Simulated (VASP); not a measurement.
Input of a VASP 6.6.1 run:

Contents of POSCAR:

```
InAs
1.0
    0.0000000000      3.0290000000      3.0290000000
    3.0290000000      0.0000000000      3.0290000000
    3.0290000000      3.0290000000      0.0000000000
In As
1 1
Direct
    0.0000000000      0.0000000000      0.0000000000
    0.2500000000      0.2500000000      0.2500000000
```

The input INCAR.step1:

```
PREC = Accurate
ENCUT = 550
ISMEAR = 0
SIGMA = 0.01
LREAL = False
LASPH = True
NELM = 200
MAGMOM = 0 0 0 0 0 0
LSORBIT = True
GGA_COMPAT = False
NBANDS = 30
GGA = PE
ALGO = Normal
EDIFF = 1E-5
LWAVE = True
LCHARG = False
```

Contents of INCAR.step2:

```
PREC = Accurate
ENCUT = 550
EDIFF = 1E-6
ISMEAR = 0
SIGMA = 0.01
LREAL = False
LASPH = True
NELM = 200
ALGO = Normal
ISIF = 2
LWAVE = False
LCHARG = False
MAGMOM = 0 0 0 0 0 0
LORBIT = 11
LSORBIT = True
GGA_COMPAT = False
LORBMOM = True
METAGGA = R2SCAN
LMIXTAU = True
NBANDS = 30
ISTART = 1
```

KPOINTS

```
Automatic mesh
0
Gamma
  8 8 8
```

Potentials or basis: VASP PAW PBE potentials, release 64 (In_d, As).

Run with:

```console
$ cat potpaw_PBE.64/In_d/POTCAR potpaw_PBE.64/As/POTCAR > POTCAR
$ cp INCAR.step1 INCAR
$ mpirun -np 1 vasp_ncl > vasp.out
$ cp INCAR.step2 INCAR
$ mpirun -np 1 vasp_ncl > vasp.out
```

**Question.** Predict the net moment.

**Answer.** 0.00 μB per cell.

**Question.** What does it give for the pressure?

**Answer.** 1.5 GPa.

Moments on the atoms (μB; x, y, z):
```
In  0.00 0.00 0.00
As  0.00 0.00 0.00
```

Caveat: the PAW data sets were made with another functional, which shifts forces and pressure a little.

The r2SCAN single point with spin-orbit coupling behind this (2 atoms in its input) needed 26 min (wall time) on one MPI rank of virtual AMD Turin. The host was shared with other jobs, which can slow a run.
